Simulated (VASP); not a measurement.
# Be3ZnSe: single point with PBE

Be3ZnSe:

```
Be Zn Se
1.0
     3.39447    0.00000    0.00000
     0.00000    3.39447    0.00000
     0.00000    0.00000    6.16088
Be Zn Se
3 1 1
Direct
  0.50000 0.00000 0.77947
  0.00000 0.00000 0.50000
  0.00000 0.50000 0.22053
  0.50000 0.50000 0.50000
  0.00000 0.00000 0.00000
```

- Program: VASP 6.6.1
- Task: single point
- Functional: PBE
- Potentials or basis: VASP PAW PBE potentials, release 64 (Be, Zn, Se)
- Cutoff: 600 eV
- k mesh: 5 × 5 × 3
- Occupations: gaussian, width 0.2 eV
- Spin: no spin polarisation
- Dipole correction: no
- Further INCAR settings: ALGO = Normal; EDIFF = 1e-06; NBANDS = 20

The pressure is 0.3 GPa. The largest force is 0.050 eV/Å and the band gap on the k mesh is zero (bands 12 and 13 overlap by 2.49 eV).

Forces in eV/Å, atoms in the order of the input:
```
Be   0.000  0.000 -0.050
Be   0.000  0.000  0.000
Be   0.000  0.000  0.050
Zn   0.000  0.000  0.000
Se   0.000  0.000  0.000
```

Stress tensor (GPa, compression positive):
```
0.15 0.00 0.00
0.00 0.15 0.00
0.00 0.00 0.71
```

Levels at points of the mesh, in eV from the Fermi level:
```tsv
k point	band 8	band 9	band 10	band 11	band 12	band 13	band 14	band 15	band 16	band 17
(0.00, 0.00, 0.00)	-6.61	-2.39	-2.39	-0.25	1.95	1.95	2.79	4.23	4.33	4.33
```

It took 26 s on 1 thread of Intel Xeon 8481C, with other jobs on the host, peak memory 0.2 GiB.

Caveat: the k points lie up to 0.37 Å⁻¹ apart, too coarse for converged energies and pressures of a metal.
